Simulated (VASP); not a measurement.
# BaTiO3 (P4/mmm) in VASP: settings compared, part 2 of 2

VASP 6.6.1. Earlier steps stand in the parts before.

## (3) Single point, PBE (uniaxial x strain -1.5%)

Contents of INCAR:

```
SYSTEM = BaTiO3
PREC = Accurate
ENCUT = 1340
EDIFF = 1E-6
ISMEAR = -1
SIGMA = 0.02
LREAL = .False.
LASPH = .True.
NELM = 120
ALGO = Normal
ISIF = 2
LWAVE = .False.
LCHARG = .False.
GGA = PE
NBANDS = 28
GGA_COMPAT = .False.
```

Contents of KPOINTS:

```
Automatic mesh
0
Gamma
  6 6 6
  0 0 0
```

Contents of POSCAR:

```
BaTiO3
1.0
    3.9341850722      0.0000000000      0.0000000000
    0.0000000000      3.9940965200      0.0000000000
    0.0000000000      0.0000000000      3.9940965200
Ba Ti O
1 1 3
Direct
    0.0000000000      0.0000000000      0.0000000000
    0.5000000000      0.5000000000      0.5000000000
    0.5000000000      0.5000000000      0.0000000000
    0.5000000000      0.0000000000      0.5000000000
    0.0000000000      0.5000000000      0.5000000000
```

Potentials or basis: VASP PAW PBE potentials, release 64 (Ba_sv, Ti_sv, O_h).

Run with:

```console
$ cat potpaw_PBE.64/Ba_sv/POTCAR potpaw_PBE.64/Ti_sv/POTCAR potpaw_PBE.64/O_h/POTCAR > POTCAR
$ mpirun -np 1 vasp_std > vasp.out
```

OUTCAR:

```text
SYSTEM = BaTiO3
   PREC = Accurate
   ENCUT = 1340
   EDIFF = 1E-6
   ISMEAR = -1
   LREAL = .False.
   LASPH = .True.
   NELM = 120
   ISIF = 2
   GGA = PE

 ion  position               nearest neighbor table
   1  0.000  0.000  0.000-   3 2.80   4 2.80   4 2.80   3 2.80   3 2.80   4 2.80   4 2.80   3 2.80
                             5 2.82   5 2.82   5 2.82   5 2.82   2 3.44   2 3.44   2 3.44   2 3.44
   2  0.500  0.500  0.500-   5 1.97   5 1.97   3 2.00   3 2.00   4 2.00   4 2.00   1 3.44   1 3.44
                             1 3.44   1 3.44   1 3.44   1 3.44   1 3.44   1 3.44
   3  0.500  0.500  0.000-   2 2.00   2 2.00   1 2.80   1 2.80   1 2.80   1 2.80
   4  0.500  0.000  0.500-   2 2.00   2 2.00   1 2.80   1 2.80   1 2.80   1 2.80
   5  0.000  0.500  0.500-   2 1.97   2 1.97   1 2.82   1 2.82   1 2.82   1 2.82

  LATTYP: Found a simple tetragonal cell.
 ALAT       =     3.9940965200
 C/A-ratio  =     0.9850000000

  Lattice vectors:

 A1 = (   0.0000000000,   3.9940965200,   0.0000000000)
 A2 = (   0.0000000000,   0.0000000000,   3.9940965200)
 A3 = (   3.9341850722,   0.0000000000,   0.0000000000)

Analysis of symmetry for initial positions (statically):
=====================================================================
 Subroutine PRICEL returns:
 Original cell was already a primitive cell.

 Routine SETGRP: Setting up the symmetry group for a
 simple tetragonal supercell.

 Subroutine GETGRP returns: Found 16 space group operations
 (whereof 16 operations were pure point group operations)
 out of a pool of 16 trial point group operations.

The static configuration has the point symmetry D_4h.

Analysis of symmetry for dynamics (positions and initial velocities):
=====================================================================
 Subroutine PRICEL returns:
 Original cell was already a primitive cell.

[... 131 lines left out ...]
   IMIX   =      4    mixing-type and parameters
     AMIX     =   0.40;   BMIX     =  1.00
     AMIX_MAG =   1.60;   BMIX_MAG =  1.00
  volume/ion in A,a.u.               =      12.55        84.71
  Fermi-wavevector in a.u.,A,eV,Ry     =   1.408848  2.662337 27.005567  1.984853
  Thomas-Fermi vector in A             =   2.530964
   LORBIT       =      0    0 simple, 1 ext, 2 COOP (PROOUT), +10 PAW based schemes
   GGA     = PE    functional components
   LHFCALC =     F    Hartree Fock is set to
   AEXX    =    0.0000 exact exchange contribution
   IVDW    =     0    specifies the selected vdW correction
   LEPSILON=     F    determine dielectric tensor
   LRPA    =     F    only Hartree local field effects (RPA)
 non-spin polarized calculation
  energy-cutoff  :     1340.00
  volume of cell :       62.76
 maximum number of plane-waves:      7019
 NGX is ok and might be reduce to    48

 number of electron      40.0000002 magnetization

 Free energy of the ion-electron system (eV)
  ---------------------------------------------------
  ext. energy  EPLUGINS =         0.00000000
  ---------------------------------------------------
  free energy    TOTEN  =       -39.93651981 eV

  energy without entropy =      -39.93651981  energy(sigma->0) =      -39.93651981

 E-fermi :   4.9007     XC(G=0): -11.3771

 val. band max:        4.3772951199   @ k =   0.5000   0.5000   0.5000
 cond. band min:       6.1360014101   @ k =   0.0000   0.0000   0.0000
 fundamental gap:      1.7587062901
 Fermi energy:         4.9006642342

 k-point     1 :       0.0000    0.0000    0.0000
  band No.  band energies     occupation
      1     -52.1814      2.00000
      2     -28.4097      2.00000
      3     -28.4015      2.00000
      4     -28.4015      2.00000
      5     -20.3963      2.00000
      6     -12.5809      2.00000
[... 733 lines left out ...]
     27      12.6998      0.00000
     28      13.0777      0.00000

 [... further k-points ...]

------------------------ aborting loop because EDIFF is reached ----------------------------------------

  FORCE on cell =-STRESS in cart. coord.  units (eV):
  Direction    XX          YY          ZZ          XY          YZ          ZX
  --------------------------------------------------------------------------------------
  -------------------------------------------------------------------------------------
  Total        3.9318903      2.6225725      2.6225725      0.0000000      0.0000000      0.0000000
  in kB      100.3737341     66.9493240     66.9493240      0.0000000      0.0000000      0.0000000
  external PRESSURE =      78.0907940 kB  Pullay stress =       0.0000000 kB

 VOLUME and BASIS-vectors are now :
 -----------------------------------------------------------------------------
  energy-cutoff  :     1340.00
  volume of cell :       62.76
      direct lattice vectors                 reciprocal lattice vectors
     3.934185072  0.000000000  0.000000000     0.254182247  0.000000000  0.000000000
     0.000000000  3.994096520  0.000000000     0.000000000  0.250369513  0.000000000
     0.000000000  0.000000000  3.994096520     0.000000000  0.000000000  0.250369513

 POSITION                                       TOTAL-FORCE (eV/Angst)
 -----------------------------------------------------------------------------------
      0.00000      0.00000      0.00000         0.000000      0.000000      0.000000
      1.96709      1.99705      1.99705         0.000000      0.000000      0.000000
      1.96709      1.99705      0.00000         0.000000      0.000000      0.000000
      1.96709      0.00000      1.99705         0.000000      0.000000      0.000000
      0.00000      1.99705      1.99705         0.000000      0.000000      0.000000
 -----------------------------------------------------------------------------------
    total drift:                                0.000000     -0.000000     -0.000000

  FREE ENERGIE OF THE ION-ELECTRON SYSTEM (eV)
  ---------------------------------------------------
  free  energy   TOTEN  =       -39.9365198106 eV

  energy  without entropy=      -39.9365198106  energy(sigma->0) =      -39.93651981
```

OSZICAR:

```text
N       E                     dE             d eps       ncg     rms          rms(c)
DAV:   1     0.677480193723E+03    0.67748E+03   -0.35782E+04  2240   0.313E+03
DAV:   2     0.777931716504E+02   -0.59969E+03   -0.57276E+03  2312   0.657E+02
DAV:   3    -0.424194128612E+02   -0.12021E+03   -0.11379E+03  3444   0.216E+02
DAV:   4    -0.504547172850E+02   -0.80353E+01   -0.80043E+01  2996   0.547E+01
DAV:   5    -0.508018379218E+02   -0.34712E+00   -0.34680E+00  3488   0.107E+01    0.237E+01
DAV:   6    -0.399995122855E+02    0.10802E+02   -0.54974E+01  3248   0.668E+01    0.980E+00
DAV:   7    -0.400637148040E+02   -0.64203E-01   -0.97174E+00  3028   0.219E+01    0.685E+00
DAV:   8    -0.399221395217E+02    0.14158E+00   -0.72466E-01  2692   0.740E+00    0.348E+00
DAV:   9    -0.399600654124E+02   -0.37926E-01   -0.32215E-01  3184   0.493E+00    0.147E+00
DAV:  10    -0.399398584511E+02    0.20207E-01   -0.13146E-01  2600   0.386E+00    0.588E-01
DAV:  11    -0.399365794874E+02    0.32790E-02   -0.16037E-02  3120   0.794E-01    0.163E-01
DAV:  12    -0.399365640070E+02    0.15480E-04   -0.15035E-03  2588   0.375E-01    0.788E-02
DAV:  13    -0.399365275561E+02    0.36451E-04   -0.54799E-04  2680   0.268E-01    0.346E-02
DAV:  14    -0.399365185076E+02    0.90485E-05   -0.94231E-05  3512   0.823E-02    0.103E-02
DAV:  15    -0.399365192245E+02   -0.71695E-06   -0.12603E-05  2700   0.336E-02    0.661E-03
DAV:  16    -0.399365198106E+02   -0.58607E-06   -0.34572E-06  2288   0.157E-02
   1 F= -.39936520E+02 E0= -.39936520E+02  d E =-.801326E-13
```

Run time: 5.2 min. Hardware: 1 thread of Intel Xeon Platinum 8259CL at 2.50GHz (Skylake/Cascade Lake), shared host; peak memory 0.52 GiB.

What came out:

```yaml
Free_energy: -39.9365 eV
Pressure: 7.8 GPa
Band_gap_on_the_k_mesh: 1.76 eV (least direct gap 1.88 eV)
```

Stress tensor (GPa, compression positive):
```
10.04  0.00  0.00
 0.00  6.69  0.00
 0.00  0.00  6.69
```

Caveat: the cell differs from its parent crystal (uniaxial x strain -1.5%); the cell stands under pressure; spin-orbit coupling is left out, which moves the levels of the heavy elements.
